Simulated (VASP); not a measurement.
Set up this calculation in VASP 6.6.1, as the native input.

| Quantity | Value |
| --- | --- |
| Task | relaxation of cell and atoms |
| Functional | PBE |
| Potentials or basis | VASP PAW PBE potentials, release 64 (Zn, Ga_d, O) |
| Cutoff | 600 eV |
| k mesh | 8 × 8 × 4 |
| Occupations | gaussian, width 0.1 eV |
| Spin | no spin polarisation |
| Dipole correction | no |
| Further INCAR settings | ALGO = Fast; EDIFF = 1e-07; IBRION = 2; EDIFFG = -0.01; NSW = 100; ISIF = 3 |

The structure of ZnGa4O2 lies in POSCAR:

```
ZnGa4O2
1.0
    3.5978344343      0.0000000000      0.0000000000
    0.0000000000      3.5978344343      0.0000000000
    0.0000000000      0.0000000000      8.8212942142
Zn Ga O
1 4 2
Direct
    0.0000000000      0.0000000000      0.5000000000
    0.5000000000      0.0000000000      0.8944729413
    0.0000000000      0.5000000000      0.1055270587
    0.5000000000      0.5000000000      0.6528995625
    0.5000000000      0.5000000000      0.3471004375
    0.0000000000      0.0000000000      0.0000000000
    0.5000000000      0.5000000000      0.0000000000
```

The input as run:

INCAR

```
SYSTEM = ZnGa4O2
ALGO = Fast ; EDIFF = 1E-7
EDIFFG = -0.01 ; ENCUT = 600
GGA = PE ; IBRION = 2
ISIF = 3 ; ISMEAR = 0
LASPH = .TRUE. ; LCHARG = .FALSE.
LREAL = .FALSE. ; LWAVE = .FALSE.
NELM = 60 ; NSW = 100
PREC = Accurate ; SIGMA = 0.1
```

KPOINTS

```
k-points
0
G
  8 8 4
  0 0 0
```

Potentials or basis: VASP PAW PBE potentials, release 64 (Zn, Ga_d, O).

Launch:

```sh
$ cat potpaw_PBE.64/Zn/POTCAR potpaw_PBE.64/Ga_d/POTCAR potpaw_PBE.64/O/POTCAR > POTCAR
$ mpirun -np 1 vasp_std > vasp.out
```

Results of the run:

The relaxed volume is 16.35 Å³/atom. The relaxed cell is a = 3.613 Å, b = 3.613 Å, c = 8.766 Å, α = 90.00°, β = 90.00°, γ = 90.00° and the space group after relaxing (to 0.1 Å) is P-4m2 (No. 115). The energy gained by relaxing is 0.6 meV/atom, the ionic steps are 7 and the pressure after relaxing is 0.0 GPa. The largest force after relaxing is 0.008 eV/Å. The band gap on the k mesh is zero (bands 38 and 39 overlap by 2.84 eV).

It took 42 min on 1 thread of Oxide Virtual Turin-like Processor, on a shared host, peak memory 0.38 GiB.
